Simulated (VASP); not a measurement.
# GaAs (F-43m) in VASP: a series of runs

The runs below take GaAs through single point, with PBE.

Everything below comes from runs of VASP 6.6.1. Logs are shortened: lines on timing, memory, paths and dates and some standing lists are left out, and cuts for length are marked.

## Step 1: The cell of the first run

Symmetry: F-43m, No. 216, cubic system. The conventional cell has a = 5.568 Å, b = 5.568 Å, c = 5.568 Å, α = 90.00°, β = 90.00°, γ = 90.00°. Within 3.2 Å of Ga (site symmetry -43m) lie 4 As at 2.41 Å. Within 3.2 Å of As (site symmetry -43m) lie 4 Ga at 2.41 Å.

## Step 2: Single point, PBE (21.57 Å³/atom)

Input file INCAR:

```
SYSTEM = GaAs
PREC = Accurate
ENCUT = 500
EDIFF = 1E-6
ISMEAR = 0
SIGMA = 0.02
LREAL = .False.
LASPH = .True.
NELM = 120
ALGO = Normal
ISIF = 2
LWAVE = .False.
LCHARG = .True.
GGA = PE
LELF = .True.
LVHAR = .True.
NBANDS = 16
GGA_COMPAT = .False.
```

Input file KPOINTS:

```
regular mesh
0
Gamma
  12 12 12
  0 0 0
```

Input file POSCAR:

```
GaAs
1.0
    0.0000000000      2.7838268025      2.7838268025
    2.7838268025      0.0000000000      2.7838268025
    2.7838268025      2.7838268025      0.0000000000
Ga As
1 1
Direct
    0.0000000000      0.0000000000      0.0000000000
    0.2500000000      0.2500000000      0.2500000000
```

Potentials or basis: VASP PAW PBE potentials, release 64 (Ga_d, As).

Run with:

```sh
$ cat potpaw_PBE.64/Ga_d/POTCAR potpaw_PBE.64/As/POTCAR > POTCAR
$ mpirun -np 1 vasp_std > vasp.out
```

OUTCAR:

```text
SYSTEM = GaAs
   PREC = Accurate
   ENCUT = 500
   EDIFF = 1E-6
   ISMEAR = 0
   LREAL = .False.
   LASPH = .True.
   NELM = 120
   ISIF = 2
   GGA = PE

 ion  position               nearest neighbor table
   1  0.000  0.000  0.000-   2 2.41   2 2.41   2 2.41   2 2.41
   2  0.250  0.250  0.250-   1 2.41   1 2.41   1 2.41   1 2.41

  LATTYP: Found a face centered cubic cell.
 ALAT       =     5.5676536050

  Lattice vectors:

 A1 = (   0.0000000000,   2.7838268025,   2.7838268025)
 A2 = (   2.7838268025,   0.0000000000,   2.7838268025)
 A3 = (   2.7838268025,   2.7838268025,   0.0000000000)

Analysis of symmetry for initial positions (statically):
=====================================================================
 Subroutine PRICEL returns:
 Original cell was already a primitive cell.

 Routine SETGRP: Setting up the symmetry group for a
 face centered cubic supercell.

 Subroutine GETGRP returns: Found 24 space group operations
 (whereof 24 operations were pure point group operations)
 out of a pool of 48 trial point group operations.

The static configuration has the point symmetry T_d .

Analysis of symmetry for dynamics (positions and initial velocities):
=====================================================================
 Subroutine PRICEL returns:
 Original cell was already a primitive cell.

 Routine SETGRP: Setting up the symmetry group for a
 face centered cubic supercell.

 Subroutine GETGRP returns: Found 24 space group operations
 (whereof 24 operations were pure point group operations)
 out of a pool of 48 trial point group operations.

The dynamic configuration has the point symmetry T_d .

 Subroutine INISYM returns: Found 24 space group operations
 (whereof 24 operations are pure point group operations),
 and found     1 'primitive' translations

----------------------------------------------------------------------------------------

                                     Primitive cell

  volume of cell :      43.1476

  direct lattice vectors                    reciprocal lattice vectors
     0.000000000  2.783826803  2.783826803    -0.179608875  0.179608875  0.179608875
     2.783826803  0.000000000  2.783826803     0.179608875 -0.179608875  0.179608875
     2.783826803  2.783826803  0.000000000     0.179608875  0.179608875 -0.179608875

  length of vectors
     3.936925619  3.936925619  3.936925619     0.311091697  0.311091697  0.311091697

  position of ions in fractional coordinates (direct lattice)
     0.000000000  0.000000000  0.000000000
     0.250000000  0.250000000  0.250000000

  ion indices of the primitive-cell ions
   primitive index   ion index
                 1           1
                 2           2

----------------------------------------------------------------------------------------

 KPOINTS: regular mesh

Automatic generation of k-mesh.
 Grid dimensions read from file:
 generate k-points for:   12   12   12

 Generating k-lattice:

  Cartesian coordinates                     Fractional coordinates (reciprocal lattice)
    -0.014967406  0.014967406  0.014967406     0.083333333  0.000000000  0.000000000
     0.014967406 -0.014967406  0.014967406     0.000000000  0.083333333  0.000000000
     0.014967406  0.014967406 -0.014967406     0.000000000  0.000000000  0.083333333

  Length of vectors
     0.025924308  0.025924308  0.025924308

  Shift w.r.t. Gamma in fractional coordinates (k-lattice)
     0.000000000  0.000000000  0.000000000

 Subroutine IBZKPT returns following result:
 ===========================================

 Found     72 irreducible k-points:

 Following reciprocal coordinates:
            Coordinates               Weight
  0.000000  0.000000  0.000000      1.000000
  0.083333  0.000000  0.000000      8.000000
  0.166667  0.000000  0.000000      8.000000
  0.250000  0.000000  0.000000      8.000000
  0.333333  0.000000  0.000000      8.000000
  0.416667  0.000000  0.000000      8.000000
[... 16 lines left out ...]
  0.500000  0.166667  0.000000     24.000000
 -0.416667  0.166667  0.000000     24.000000
 [... further k-points ...]
   k-points           NKPTS =     72   k-points in BZ     NKDIM =     72   number of bands    NBANDS=     16
   number of dos      NEDOS =    301   number of ions     NIONS =      2
   total plane-waves  NPLWV =  27000
   dimension x,y,z NGX =    30 NGY =   30 NGZ =   30
   dimension x,y,z NGXF=    60 NGYF=   60 NGZF=   60
   ions per type =               1   1
   NGX,Y,Z   is equivalent  to a cutoff of  12.67, 12.67, 12.67 a.u.
   NGXF,Y,Z  is equivalent  to a cutoff of  25.34, 25.34, 25.34 a.u.
 SYSTEM =  GaAs
   PREC   = accura    normal or accurate (medium, high low for compatibility)
   ISTART =      0    job   : 0-new  1-cont  2-samecut
   ICHARG =      2    charge: 1-file 2-atom 10-const
   ISPIN  =      1    spin polarized calculation?
   LNONCOLLINEAR =      F non collinear calculations
   LSORBIT =      F    spin-orbit coupling
   LASPH  =      T    aspherical Exc in radial PAW
   ENCUT  =  500.0 eV  36.75 Ry    6.06 a.u.   7.18  7.18  7.18*2*pi/ulx,y,z
   NELM   =    120;   NELMIN=  2; NELMDL= -5     # of ELM steps
   EDIFF  = 0.1E-05   stopping-criterion for ELM
   LREAL  =      F    real-space projection
   EDIFFG = 0.1E-04   stopping-criterion for IOM
   NSW    =      0    number of steps for IOM
   IBRION =     -1    ionic relax: 0-MD 1-quasi-New 2-CG
   NFREE  =      0    steps in history (QN), initial steepest desc. (CG)
   ISIF   =      2    stress and relaxation
   ISYM   =      2    0-nonsym 1-usesym 2-fastsym
   POTIM  = 0.5000    time-step for ionic-motion
   TEBEG  =    0.0;   TEEND  =   0.0 temperature during run
   PSTRESS=    0.0 pullay stress
   NELECT =      18.0000    total number of electrons
   NUPDOWN=      -1.0000    fix difference up-down
   EMIN   =  10.00;   EMAX   =-10.00  energy-range for DOS
   EFERMI =   0.00;   METHOD = LEGACY
   ISMEAR =     0;   SIGMA  =   0.02  broadening in eV -4-tet -1-fermi 0-gaus
   EFERMI_NEDOS =   21; number of points for ismear=-14 and -15
   IALGO  =     38    algorithm
   IMIX   =      4    mixing-type and parameters
     AMIX     =   0.40;   BMIX     =  1.00
     AMIX_MAG =   1.60;   BMIX_MAG =  1.00
  volume/ion in A,a.u.               =      21.57       145.59
  Fermi-wavevector in a.u.,A,eV,Ry     =   1.223245  2.311598 20.358783  1.496328
  Thomas-Fermi vector in A             =   2.358363
   LORBIT       =      0    0 simple, 1 ext, 2 COOP (PROOUT), +10 PAW based schemes
   GGA     = PE    functional components
   LHFCALC =     F    Hartree Fock is set to
   AEXX    =    0.0000 exact exchange contribution
   IVDW    =     0    specifies the selected vdW correction
   LEPSILON=     F    determine dielectric tensor
   LRPA    =     F    only Hartree local field effects (RPA)
 non-spin polarized calculation
 Gauss-broadening in eV      SIGMA  =   0.02
  energy-cutoff  :      500.00
  volume of cell :       43.15
 maximum number of plane-waves:      1113
 NGX is ok and might be reduce to    30

 number of electron      18.0000014 magnetization

 Free energy of the ion-electron system (eV)
  ---------------------------------------------------
  ext. energy  EPLUGINS =         0.00000000
  ---------------------------------------------------
  free energy    TOTEN  =        -8.18371562 eV

  energy without entropy =       -8.18371562  energy(sigma->0) =       -8.18371562

 E-fermi :   4.5035     XC(G=0):  -9.7973

 val. band max:        4.3745911032   @ k =   0.0000   0.0000   0.0000
 cond. band min:       5.2481227497   @ k =   0.0000   0.0000   0.0000
 fundamental gap:      0.8735316465
 Fermi energy:         4.5034639929

 k-point     1 :       0.0000    0.0000    0.0000
  band No.  band energies     occupation
      1     -10.5218      2.00000
      2     -10.5218      2.00000
      3     -10.5218      2.00000
      4     -10.4305      2.00000
      5     -10.4305      2.00000
      6      -8.6924      2.00000
[... 8 lines left out ...]
     15      14.6122      0.00000
     16      14.6122      0.00000

 k-point     2 :       0.0833    0.0000    0.0000
  band No.  band energies     occupation
      1     -10.5298      2.00000
      2     -10.5199      2.00000
      3     -10.5199      2.00000
      4     -10.4306      2.00000
      5     -10.4306      2.00000
      6      -8.6045      2.00000
[... 8 lines left out ...]
     15      14.0455      0.00000
     16      14.0455      0.00000

 k-point     3 :       0.1667    0.0000    0.0000
  band No.  band energies     occupation
      1     -10.5501      2.00000
      2     -10.5148      2.00000
      3     -10.5148      2.00000
      4     -10.4308      2.00000
      5     -10.4308      2.00000
      6      -8.3488      2.00000
[... 8 lines left out ...]
     15      13.4765      0.00000
     16      13.4765      0.00000

 k-point     4 :       0.2500    0.0000    0.0000
  band No.  band energies     occupation
      1     -10.5750      2.00000
      2     -10.5087      2.00000
      3     -10.5087      2.00000
      4     -10.4302      2.00000
      5     -10.4302      2.00000
      6      -7.9498      2.00000
[... 8 lines left out ...]
     15      13.4691      0.00000
     16      13.4691      0.00000
[... 324 lines left out ...]
 k-point    22 :       0.4167    0.1667    0.0000
  band No.  band energies     occupation
      1     -10.6146      2.00000
      2     -10.4955      2.00000
      3     -10.4911      2.00000
      4     -10.4386      2.00000
      5     -10.4234      2.00000
      6      -7.0341      2.00000
[... 8 lines left out ...]
     15      15.5669      0.00000
     16      16.3597      0.00000

 k-point    23 :       0.5000    0.1667    0.0000
  band No.  band energies     occupation
      1     -10.6224      2.00000
      2     -10.4945      2.00000
      3     -10.4897      2.00000
      4     -10.4351      2.00000
      5     -10.4245      2.00000
      6      -6.6430      2.00000
[... 8 lines left out ...]
     15      16.2206      0.00000
     16      16.4855      0.00000

 k-point    24 :      -0.4167    0.1667    0.0000
  band No.  band energies     occupation
      1     -10.6225      2.00000
      2     -10.4948      2.00000
      3     -10.4907      2.00000
      4     -10.4316      2.00000
      5     -10.4274      2.00000
      6      -6.5784      2.00000
[... 8 lines left out ...]
     15      14.8997      0.00000
     16      15.6905      0.00000

 [... further k-points ...]

------------------------ aborting loop because EDIFF is reached ----------------------------------------

  FORCE on cell =-STRESS in cart. coord.  units (eV):
  Direction    XX          YY          ZZ          XY          YZ          ZX
  --------------------------------------------------------------------------------------
  -------------------------------------------------------------------------------------
  Total        1.9840215      1.9840215      1.9840215      0.0000000      0.0000000     -0.0000000
  in kB       73.6716365     73.6716365     73.6716365      0.0000000      0.0000000     -0.0000000
  external PRESSURE =      73.6716365 kB  Pullay stress =       0.0000000 kB

 VOLUME and BASIS-vectors are now :
 -----------------------------------------------------------------------------
  energy-cutoff  :      500.00
  volume of cell :       43.15
      direct lattice vectors                 reciprocal lattice vectors
     0.000000000  2.783826803  2.783826803    -0.179608875  0.179608875  0.179608875
     2.783826803  0.000000000  2.783826803     0.179608875 -0.179608875  0.179608875
     2.783826803  2.783826803  0.000000000     0.179608875  0.179608875 -0.179608875

 POSITION                                       TOTAL-FORCE (eV/Angst)
 -----------------------------------------------------------------------------------
      0.00000      0.00000      0.00000        -0.000000     -0.000000     -0.000000
      1.39191      1.39191      1.39191         0.000000      0.000000      0.000000
 -----------------------------------------------------------------------------------
    total drift:                               -0.000000     -0.000000     -0.000000

  FREE ENERGIE OF THE ION-ELECTRON SYSTEM (eV)
  ---------------------------------------------------
  free  energy   TOTEN  =        -8.1837156226 eV

  energy  without entropy=       -8.1837156226  energy(sigma->0) =       -8.18371562
```

Wall time 56 s (1 thread of Intel Xeon 8481C, shared host); peak memory 0.2 GiB.

What came out:

```
Free energy            : -8.1837 eV
Pressure               : 7.4 GPa
Band gap on the k mesh : 0.87 eV
```

Caveat: the cell stands under pressure. A k mesh can miss the band edges.

## Step 3: Single point, PBE

This run uses another cell than the first one, of 22.59 Å³/atom.

Input file INCAR:

```
PREC = Accurate ; ENCUT = 500
EDIFF = 1E-6 ; ISMEAR = 0
SIGMA = 0.1 ; LREAL = F
LASPH = T ; NELM = 120
ALGO = Normal ; ISIF = 2
LWAVE = F ; LCHARG = T
GGA = PE ; LELF = T
LVHAR = T ; NBANDS = 16
GGA_COMPAT = F
```

Input file KPOINTS:

```
Automatic mesh
0
Gamma
  6 6 6
```

Input file POSCAR:

```
GaAs
1.0
    0.0000000000      2.8268500000      2.8268500000
    2.8268500000      0.0000000000      2.8268500000
    2.8268500000      2.8268500000      0.0000000000
Ga As
1 1
Direct
    0.0000000000      0.0000000000      0.0000000000
    0.2500000000      0.2500000000      0.2500000000
```

Potentials or basis: VASP PAW PBE potentials, release 64 (Ga_d, As).

Run with:

```sh
$ cat potpaw_PBE.64/Ga_d/POTCAR potpaw_PBE.64/As/POTCAR > POTCAR
$ mpirun -np 1 vasp_std > vasp.out
```

OUTCAR:

```text
PREC = Accurate
   ENCUT = 500
   EDIFF = 1E-6
   ISMEAR = 0
   LREAL = F
   LASPH = T
   NELM = 120
   ISIF = 2
   GGA = PE

 ion  position               nearest neighbor table
   1  0.000  0.000  0.000-   2 2.45   2 2.45   2 2.45   2 2.45
   2  0.250  0.250  0.250-   1 2.45   1 2.45   1 2.45   1 2.45

  LATTYP: Found a face centered cubic cell.
 ALAT       =     5.6537000000

  Lattice vectors:

 A1 = (   0.0000000000,   2.8268500000,   2.8268500000)
 A2 = (   2.8268500000,   0.0000000000,   2.8268500000)
 A3 = (   2.8268500000,   2.8268500000,   0.0000000000)

Analysis of symmetry for initial positions (statically):
=====================================================================
 Subroutine PRICEL returns:
 Original cell was already a primitive cell.

 Routine SETGRP: Setting up the symmetry group for a
 face centered cubic supercell.

 Subroutine GETGRP returns: Found 24 space group operations
 (whereof 24 operations were pure point group operations)
 out of a pool of 48 trial point group operations.

The static configuration has the point symmetry T_d .

Analysis of symmetry for dynamics (positions and initial velocities):
[... 150 lines left out ...]

 E-fermi :   4.2094     XC(G=0):  -9.5835

 val. band max:        3.9404707450   @ k =   0.0000   0.0000   0.0000
 cond. band min:       4.4583922107   @ k =   0.0000   0.0000   0.0000
 fundamental gap:      0.5179214657
 Fermi energy:         4.2093789369

 k-point     1 :       0.0000    0.0000    0.0000
  band No.  band energies     occupation
      1     -10.8784      2.00000
      2     -10.8784      2.00000
      3     -10.8784      2.00000
      4     -10.7995      2.00000
      5     -10.7995      2.00000
      6      -8.7856      2.00000
[... 281 lines left out ...]
      3     -10.8335      2.00000
      4     -10.8144      2.00000
      5     -10.7924      2.00000
      6      -6.2351      2.00000
[... 8 lines left out ...]
     15      16.1479      0.00000
     16      17.2726      0.00000

------------------------ aborting loop because EDIFF is reached ----------------------------------------

  FORCE on cell =-STRESS in cart. coord.  units (eV):
  Direction    XX          YY          ZZ          XY          YZ          ZX
  --------------------------------------------------------------------------------------
  -------------------------------------------------------------------------------------
  Total        0.9663252      0.9663252      0.9663252      0.0000000      0.0000000     -0.0000000
  in kB       34.2685414     34.2685414     34.2685414      0.0000000      0.0000000     -0.0000000
  external PRESSURE =      34.2685414 kB  Pullay stress =       0.0000000 kB

 VOLUME and BASIS-vectors are now :
 -----------------------------------------------------------------------------
  energy-cutoff  :      500.00
  volume of cell :       45.18
      direct lattice vectors                 reciprocal lattice vectors
     0.000000000  2.826850000  2.826850000    -0.176875321  0.176875321  0.176875321
     2.826850000  0.000000000  2.826850000     0.176875321 -0.176875321  0.176875321
     2.826850000  2.826850000  0.000000000     0.176875321  0.176875321 -0.176875321

 POSITION                                       TOTAL-FORCE (eV/Angst)
 -----------------------------------------------------------------------------------
      0.00000      0.00000      0.00000        -0.000000     -0.000000     -0.000000
      1.41342      1.41342      1.41342         0.000000      0.000000      0.000000
 -----------------------------------------------------------------------------------
    total drift:                               -0.000000     -0.000000     -0.000000

  FREE ENERGIE OF THE ION-ELECTRON SYSTEM (eV)
  ---------------------------------------------------
  free  energy   TOTEN  =        -8.2269088805 eV

  energy  without entropy=       -8.2269077837  energy(sigma->0) =       -8.22690833
```

OSZICAR:

```text
N       E                     dE             d eps       ncg     rms          rms(c)
DAV:   1     0.833925041411E+02    0.83393E+02   -0.87546E+03   520   0.150E+03
DAV:   2    -0.174182310639E+01   -0.85134E+02   -0.81169E+02   568   0.311E+02
DAV:   3    -0.828961725712E+01   -0.65478E+01   -0.65238E+01   648   0.667E+01
DAV:   4    -0.838991199309E+01   -0.10029E+00   -0.10029E+00   616   0.913E+00
DAV:   5    -0.839131440978E+01   -0.14024E-02   -0.14024E-02   672   0.936E-01    0.291E+00
DAV:   6    -0.824584188268E+01    0.14547E+00   -0.21376E-01   768   0.797E+00    0.176E+00
DAV:   7    -0.822544812441E+01    0.20394E-01   -0.65601E-02   664   0.184E+00    0.565E-01
DAV:   8    -0.822636847495E+01   -0.92035E-03   -0.10664E-02   600   0.116E+00    0.110E-01
DAV:   9    -0.822678572254E+01   -0.41725E-03   -0.97299E-04   632   0.369E-01    0.507E-02
DAV:  10    -0.822685585596E+01   -0.70133E-04   -0.74875E-05   704   0.894E-02    0.276E-02
DAV:  11    -0.822690861719E+01   -0.52761E-04   -0.73506E-05   568   0.648E-02    0.312E-03
DAV:  12    -0.822690888048E+01   -0.26329E-06   -0.11640E-06   544   0.154E-02
   1 F= -.82269089E+01 E0= -.82269083E+01  d E =-.109675E-05
```

stdout:

```text
POSCAR found type information on POSCAR GaAs
 POSCAR found :  2 types and       2 ions
 scaLAPACK will be used
 LDA part: xc-table for (Slater+PW92), standard interpolation
 POSCAR, INCAR and KPOINTS ok, starting setup
 FFT: planning ... GRIDC
 FFT: planning ... GRID_SOFT
 FFT: planning ... GRID
 WAVECAR not read
 entering main loop
```

It took 15 s on 1 thread of Intel Xeon (Emerald Rapids), shared host; peak memory 0.17 GiB.

What came out:

* Free energy: -8.2269 eV
* Pressure: 3.4 GPa
* Band gap on the k mesh: 0.52 eV

Levels at points of the mesh, in eV from the valence-band top:
```csv
k point,band 6,band 7,band 8,band 9,band 10,band 11,band 12,band 13
"(0.00, 0.00, 0.00)",-12.73,0.00,0.00,0.00,0.52,3.72,3.72,3.72
"(0.50, 0.00, 0.00)",-10.96,-6.64,-1.14,-1.14,1.00,4.63,4.63,7.75
"(0.50, 0.50, 0.00)",-10.22,-6.82,-2.68,-2.68,1.46,1.65,10.16,10.16
```

Caveat: the cell stands under pressure; semilocal functionals underestimate gaps, and a narrow one can read as zero. A k mesh can miss the band edges.
